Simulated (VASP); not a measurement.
# ZnS (F-43m) in VASP: notebook

The runs below take ZnS through single point, with PBE.

Everything below comes from runs of VASP 6.6.1. Logs are shortened: lines on timing, memory, paths and dates and some standing lists are left out, and cuts for length are marked.

### Step 1. The cell of the first run

Symmetry: F-43m, No. 216, cubic system. Conventional cell: a = 5.550 Å, b = 5.550 Å, c = 5.550 Å, α = 90.00°, β = 90.00°, γ = 90.00°. Within 3.2 Å of Zn (site symmetry -43m) lie 4 S at 2.40 Å. S (site symmetry -43m) has 4 Zn at 2.40 Å within 3.2 Å.

### Step 2. Single point, PBE (21.37 Å³/atom)

The input, INCAR:

```
SYSTEM = ZnS
ALGO = Normal ; EDIFF = 1E-6
ENCUT = 500 ; GGA = PE
GGA_COMPAT = .False. ; ISIF = 2
ISMEAR = 0 ; LASPH = .True.
LCHARG = .False. ; LREAL = .False.
LWAVE = .False. ; NBANDS = 16
NELM = 120 ; PREC = Accurate
SIGMA = 0.02
```

The input, KPOINTS:

```
k-points
0
Gamma
  10 10 10
  0 0 0
```

The input, POSCAR:

```
ZnS
1.0
    0.0000000000      2.7749694190      2.7749694190
    2.7749694190      0.0000000000      2.7749694190
    2.7749694190      2.7749694190      0.0000000000
Zn S
1 1
Direct
    0.2500000000      0.2500000000      0.2500000000
    0.0000000000      0.0000000000      0.0000000000
```

Potentials or basis: VASP PAW PBE potentials, release 64 (Zn, S).

Launch:

```sh
cat potpaw_PBE.64/Zn/POTCAR potpaw_PBE.64/S/POTCAR > POTCAR
mpirun -np 1 vasp_std > vasp.out
```

OUTCAR:

```text
SYSTEM = ZnS
   EDIFF = 1E-6
   ENCUT = 500
   GGA = PE
   ISIF = 2
   ISMEAR = 0
   LASPH = .True.
   LREAL = .False.
   NELM = 120
   PREC = Accurate

 ion  position               nearest neighbor table
   1  0.250  0.250  0.250-   2 2.40   2 2.40   2 2.40   2 2.40
   2  0.000  0.000  0.000-   1 2.40   1 2.40   1 2.40   1 2.40

  LATTYP: Found a face centered cubic cell.
 ALAT       =     5.5499388380

  Lattice vectors:

 A1 = (   0.0000000000,   2.7749694190,   2.7749694190)
 A2 = (   2.7749694190,   0.0000000000,   2.7749694190)
 A3 = (   2.7749694190,   2.7749694190,   0.0000000000)

Analysis of symmetry for initial positions (statically):
=====================================================================
 Subroutine PRICEL returns:
 Original cell was already a primitive cell.

 Routine SETGRP: Setting up the symmetry group for a
 face centered cubic supercell.

 Subroutine GETGRP returns: Found 24 space group operations
 (whereof 24 operations were pure point group operations)
 out of a pool of 48 trial point group operations.

The static configuration has the point symmetry T_d .

Analysis of symmetry for dynamics (positions and initial velocities):
=====================================================================
 Subroutine PRICEL returns:
 Original cell was already a primitive cell.

 Routine SETGRP: Setting up the symmetry group for a
 face centered cubic supercell.

 Subroutine GETGRP returns: Found 24 space group operations
 (whereof 24 operations were pure point group operations)
 out of a pool of 48 trial point group operations.

The dynamic configuration has the point symmetry T_d .

 Subroutine INISYM returns: Found 24 space group operations
 (whereof 24 operations are pure point group operations),
 and found     1 'primitive' translations

----------------------------------------------------------------------------------------

                                     Primitive cell

  volume of cell :      42.7371

  direct lattice vectors                    reciprocal lattice vectors
     0.000000000  2.774969419  2.774969419    -0.180182166  0.180182166  0.180182166
     2.774969419  0.000000000  2.774969419     0.180182166 -0.180182166  0.180182166
     2.774969419  2.774969419  0.000000000     0.180182166  0.180182166 -0.180182166

  length of vectors
     3.924399388  3.924399388  3.924399388     0.312084666  0.312084666  0.312084666

  position of ions in fractional coordinates (direct lattice)
     0.250000000  0.250000000  0.250000000
     0.000000000  0.000000000  0.000000000

  ion indices of the primitive-cell ions
   primitive index   ion index
                 1           1
                 2           2

----------------------------------------------------------------------------------------

 KPOINTS: k-points

Automatic generation of k-mesh.
 Grid dimensions read from file:
 generate k-points for:   10   10   10

 Generating k-lattice:

  Cartesian coordinates                     Fractional coordinates (reciprocal lattice)
    -0.018018217  0.018018217  0.018018217     0.100000000  0.000000000  0.000000000
     0.018018217 -0.018018217  0.018018217     0.000000000  0.100000000  0.000000000
     0.018018217  0.018018217 -0.018018217     0.000000000  0.000000000  0.100000000

  Length of vectors
     0.031208467  0.031208467  0.031208467

  Shift w.r.t. Gamma in fractional coordinates (k-lattice)
     0.000000000  0.000000000  0.000000000

 Subroutine IBZKPT returns following result:
 ===========================================

 Found     47 irreducible k-points:

 Following reciprocal coordinates:
            Coordinates               Weight
  0.000000  0.000000  0.000000      1.000000
  0.100000  0.000000  0.000000      8.000000
  0.200000  0.000000  0.000000      8.000000
  0.300000  0.000000  0.000000      8.000000
  0.400000  0.000000  0.000000      8.000000
  0.500000  0.000000  0.000000      4.000000
[... 16 lines left out ...]
  0.300000  0.300000  0.000000      6.000000
  0.400000  0.300000  0.000000     24.000000
 [... further k-points ...]
   k-points           NKPTS =     47   k-points in BZ     NKDIM =     47   number of bands    NBANDS=     16
   number of dos      NEDOS =    301   number of ions     NIONS =      2
   total plane-waves  NPLWV =  27000
   dimension x,y,z NGX =    30 NGY =   30 NGZ =   30
   dimension x,y,z NGXF=    60 NGYF=   60 NGZF=   60
   ions per type =               1   1
   NGX,Y,Z   is equivalent  to a cutoff of  12.71, 12.71, 12.71 a.u.
   NGXF,Y,Z  is equivalent  to a cutoff of  25.42, 25.42, 25.42 a.u.
 SYSTEM =  ZnS
   PREC   = accura    normal or accurate (medium, high low for compatibility)
   ISTART =      0    job   : 0-new  1-cont  2-samecut
   ICHARG =      2    charge: 1-file 2-atom 10-const
   ISPIN  =      1    spin polarized calculation?
   LNONCOLLINEAR =      F non collinear calculations
   LSORBIT =      F    spin-orbit coupling
   LASPH  =      T    aspherical Exc in radial PAW
   ENCUT  =  500.0 eV  36.75 Ry    6.06 a.u.   7.16  7.16  7.16*2*pi/ulx,y,z
   NELM   =    120;   NELMIN=  2; NELMDL= -5     # of ELM steps
   EDIFF  = 0.1E-05   stopping-criterion for ELM
   LREAL  =      F    real-space projection
   EDIFFG = 0.1E-04   stopping-criterion for IOM
   NSW    =      0    number of steps for IOM
   IBRION =     -1    ionic relax: 0-MD 1-quasi-New 2-CG
   NFREE  =      0    steps in history (QN), initial steepest desc. (CG)
   ISIF   =      2    stress and relaxation
   ISYM   =      2    0-nonsym 1-usesym 2-fastsym
   POTIM  = 0.5000    time-step for ionic-motion
   TEBEG  =    0.0;   TEEND  =   0.0 temperature during run
   PSTRESS=    0.0 pullay stress
   NELECT =      18.0000    total number of electrons
   NUPDOWN=      -1.0000    fix difference up-down
   EMIN   =  10.00;   EMAX   =-10.00  energy-range for DOS
   EFERMI =   0.00;   METHOD = LEGACY
   ISMEAR =     0;   SIGMA  =   0.02  broadening in eV -4-tet -1-fermi 0-gaus
   EFERMI_NEDOS =   21; number of points for ismear=-14 and -15
   IALGO  =     38    algorithm
   IMIX   =      4    mixing-type and parameters
     AMIX     =   0.40;   BMIX     =  1.00
     AMIX_MAG =   1.60;   BMIX_MAG =  1.00
  volume/ion in A,a.u.               =      21.37       144.20
  Fermi-wavevector in a.u.,A,eV,Ry     =   1.227149  2.318976 20.488957  1.505896
  Thomas-Fermi vector in A             =   2.362124
   LORBIT       =      0    0 simple, 1 ext, 2 COOP (PROOUT), +10 PAW based schemes
   GGA     = PE    functional components
   LHFCALC =     F    Hartree Fock is set to
   AEXX    =    0.0000 exact exchange contribution
   IVDW    =     0    specifies the selected vdW correction
   LEPSILON=     F    determine dielectric tensor
   LRPA    =     F    only Hartree local field effects (RPA)
 non-spin polarized calculation
 Gauss-broadening in eV      SIGMA  =   0.02
  energy-cutoff  :      500.00
  volume of cell :       42.74
 maximum number of plane-waves:      1106
 NGX is ok and might be reduce to    30

 number of electron      17.9999986 magnetization

 Free energy of the ion-electron system (eV)
  ---------------------------------------------------
  ext. energy  EPLUGINS =         0.00000000
  ---------------------------------------------------
  free energy    TOTEN  =        -6.82667395 eV

  energy without entropy =       -6.82667395  energy(sigma->0) =       -6.82667395

 E-fermi :   1.5292     XC(G=0):  -9.2590

 val. band max:        1.3965360817   @ k =   0.0000   0.0000   0.0000
 cond. band min:       3.1680322609   @ k =   0.0000   0.0000   0.0000
 fundamental gap:      1.7714961792
 Fermi energy:         1.5291564252

 k-point     1 :       0.0000    0.0000    0.0000
  band No.  band energies     occupation
      1     -11.2198      2.00000
      2      -4.6601      2.00000
      3      -4.6601      2.00000
      4      -4.6601      2.00000
      5      -4.2519      2.00000
      6      -4.2519      2.00000
[... 8 lines left out ...]
     15      13.0591      0.00000
     16      13.0591      0.00000

 k-point     2 :       0.1000    0.0000    0.0000
  band No.  band energies     occupation
      1     -11.1544      2.00000
      2      -4.6562      2.00000
      3      -4.6486      2.00000
      4      -4.6486      2.00000
      5      -4.2528      2.00000
      6      -4.2528      2.00000
[... 8 lines left out ...]
     15      12.6417      0.00000
     16      13.4017      0.00000

 k-point     3 :       0.2000    0.0000    0.0000
  band No.  band energies     occupation
      1     -10.9750      2.00000
      2      -4.6288      2.00000
      3      -4.6200      2.00000
      4      -4.6200      2.00000
      5      -4.2526      2.00000
      6      -4.2526      2.00000
[... 8 lines left out ...]
     15      12.2432      0.00000
     16      13.6490      0.00000

 k-point     4 :       0.3000    0.0000    0.0000
  band No.  band energies     occupation
      1     -10.7338      2.00000
      2      -4.5894      2.00000
      3      -4.5894      2.00000
      4      -4.5338      2.00000
      5      -4.2459      2.00000
      6      -4.2459      2.00000
[... 8 lines left out ...]
     15      12.5687      0.00000
     16      13.1317      0.00000
[... 324 lines left out ...]
 k-point    22 :      -0.2000    0.2000    0.0000
  band No.  band energies     occupation
      1     -10.6521      2.00000
      2      -4.5699      2.00000
      3      -4.5669      2.00000
      4      -4.5242      2.00000
      5      -4.2683      2.00000
      6      -4.2205      2.00000
[... 8 lines left out ...]
     15      13.9589      0.00000
     16      15.5173      0.00000

 k-point    23 :       0.3000    0.3000    0.0000
  band No.  band energies     occupation
      1     -10.5715      2.00000
      2      -4.6630      2.00000
      3      -4.4925      2.00000
      4      -4.4925      2.00000
      5      -4.2715      2.00000
      6      -4.2123      2.00000
[... 8 lines left out ...]
     15      14.1111      0.00000
     16      17.4001      0.00000

 k-point    24 :       0.4000    0.3000    0.0000
  band No.  band energies     occupation
      1     -10.4023      2.00000
      2      -4.6282      2.00000
      3      -4.4559      2.00000
      4      -4.4453      2.00000
      5      -4.2215      2.00000
      6      -4.2061      2.00000
[... 8 lines left out ...]
     15      14.6084      0.00000
     16      16.6951      0.00000

 [... further k-points ...]

------------------------ aborting loop because EDIFF is reached ----------------------------------------

  FORCE on cell =-STRESS in cart. coord.  units (eV):
  Direction    XX          YY          ZZ          XY          YZ          ZX
  --------------------------------------------------------------------------------------
  -------------------------------------------------------------------------------------
  Total       -0.9201331     -0.9201331     -0.9201331      0.0000000      0.0000000      0.0000000
  in kB      -34.4950399    -34.4950399    -34.4950399      0.0000000      0.0000000      0.0000000
  external PRESSURE =     -34.4950399 kB  Pullay stress =       0.0000000 kB

 VOLUME and BASIS-vectors are now :
 -----------------------------------------------------------------------------
  energy-cutoff  :      500.00
  volume of cell :       42.74
      direct lattice vectors                 reciprocal lattice vectors
     0.000000000  2.774969419  2.774969419    -0.180182166  0.180182166  0.180182166
     2.774969419  0.000000000  2.774969419     0.180182166 -0.180182166  0.180182166
     2.774969419  2.774969419  0.000000000     0.180182166  0.180182166 -0.180182166

 POSITION                                       TOTAL-FORCE (eV/Angst)
 -----------------------------------------------------------------------------------
      1.38748      1.38748      1.38748         0.000000      0.000000      0.000000
      0.00000      0.00000      0.00000        -0.000000     -0.000000     -0.000000
 -----------------------------------------------------------------------------------
    total drift:                                0.000000      0.000000     -0.000000

  FREE ENERGIE OF THE ION-ELECTRON SYSTEM (eV)
  ---------------------------------------------------
  free  energy   TOTEN  =        -6.8266739490 eV

  energy  without entropy=       -6.8266739490  energy(sigma->0) =       -6.82667395
```

Run time: 51 s. Hardware: 1 thread of Intel Xeon (Emerald Rapids), shared host; peak memory 0.18 GiB.

What came out:

- Free energy: -6.8267 eV
- Pressure: -3.4 GPa
- Band gap on the k mesh: 1.77 eV

Caveat: the cell stands under tension.

### Step 3. Single point, PBE (18.95 Å³/atom)

This run uses another cell than the first one, of 18.95 Å³/atom.

The input, INCAR:

```
SYSTEM = ZnS
  PREC = Accurate
  ENCUT = 500
  EDIFF = 1E-6
  ISMEAR = 0
  SIGMA = 0.02
  LREAL = .FALSE.
  LASPH = .TRUE.
  NELM = 120
  ALGO = Normal
  ISIF = 2
  LWAVE = .FALSE.
  LCHARG = .FALSE.
  GGA = PE
  NBANDS = 16
  GGA_COMPAT = .FALSE.
```

The input, KPOINTS:

```
regular mesh
0
G
  10 10 10
  0 0 0
```

The input, POSCAR:

```
ZnS
1.0
    0.0000000000      2.6660330620      2.6660330620
    2.6660330620      0.0000000000      2.6660330620
    2.6660330620      2.6660330620      0.0000000000
Zn S
1 1
Direct
    0.2500000000      0.2500000000      0.2500000000
    0.0000000000      0.0000000000      0.0000000000
```

Potentials or basis: VASP PAW PBE potentials, release 64 (Zn, S).

Launch:

```sh
cat potpaw_PBE.64/Zn/POTCAR potpaw_PBE.64/S/POTCAR > POTCAR
mpirun -np 1 vasp_std > vasp.out
```

It took 22 s on 1 thread of Intel Xeon 8481C, shared host; peak memory 0.17 GiB.

The run converged. Its results:

- Free energy: -6.8139 eV
- Pressure: 5.1 GPa
- Band gap on the k mesh: 2.29 eV

Levels at points of the mesh, in eV from the valence-band top:
```csv
k point,band 7,band 8,band 9,band 10,band 11,band 12
"(0.00, 0.00, 0.00)",0.00,0.00,0.00,2.29,6.36,6.36
"(0.50, 0.00, 0.00)",-5.56,-0.93,-0.93,3.39,6.90,6.90
"(0.50, 0.50, 0.00)",-4.72,-2.37,-2.37,3.31,4.07,11.27
```

Caveat: the cell stands under pressure.

### Step 4. Single point, PBE (19.55 Å³/atom)

This run uses another cell than the first one, of 19.55 Å³/atom.

The input, INCAR:

```
  PREC = Accurate
  ENCUT = 500
  EDIFF = 1E-6
  ISMEAR = 0
  SIGMA = 0.02
  LREAL = F
  LASPH = T
  NELM = 120
  ALGO = Normal
  ISIF = 2
  LWAVE = F
  LCHARG = F
  GGA = PE
  NBANDS = 16
  GGA_COMPAT = F
```

The input, KPOINTS:

```
regular mesh
0
Gamma
  10 10 10
```

The input, POSCAR:

```
ZnS
1.0
    0.0000000000      2.6940986303      2.6940986303
    2.6940986303      0.0000000000      2.6940986303
    2.6940986303      2.6940986303      0.0000000000
Zn S
1 1
Direct
    0.2500000000      0.2500000000      0.2500000000
    0.0000000000      0.0000000000      0.0000000000
```

Launch:

```sh
cat potpaw_PBE.64/Zn/POTCAR potpaw_PBE.64/S/POTCAR > POTCAR
mpirun -np 1 vasp_std > vasp.out
```

Run time: 22 s. Hardware: 1 thread of Intel Xeon 8481C, shared host; peak memory 0.16 GiB.

It converged, with:

```yaml
Free_energy: -6.8425 eV
Pressure: 2.4 GPa
Band_gap_on_the_k_mesh: 2.15 eV
```

Levels at points of the mesh, in eV from the valence-band top:
```tsv
k point	band 5	band 6	band 7	band 8	band 9	band 10	band 11	band 12	band 13	band 14
(0.00, 0.00, 0.00)	-5.87	-5.87	0.00	0.00	0.00	2.15	6.39	6.39	6.39	11.77
(0.50, 0.00, 0.00)	-5.83	-5.66	-5.35	-0.88	-0.88	3.33	6.92	6.92	8.91	12.21
(0.50, 0.50, 0.00)	-5.79	-5.65	-4.59	-2.25	-2.25	3.39	4.07	11.04	12.03	12.03
```

### Step 5. Overview

```csv
cell,gap on the mesh (eV),pressure (GPa)
"a = 3.924 Å, angles 60.0°, 2 atoms",1.77,-3.4
"a = 3.770 Å, angles 60.0°, 2 atoms",2.29,5.1
"a = 3.810 Å, angles 60.0°, 2 atoms",2.15,2.4
```

Alike in all rows: task single point; level PBE; potentials or basis VASP PAW PBE potentials, release 64 (Zn, S); no spin polarisation; k mesh 10 × 10 × 10; cutoff (eV) 500; smearing gaussian 0.02 eV.

Caveats: the cell stands under tension (at least some runs); the cell stands under pressure (at least some runs).

Total energies depend on the potentials used, so only differences within one code and one set of settings carry meaning.
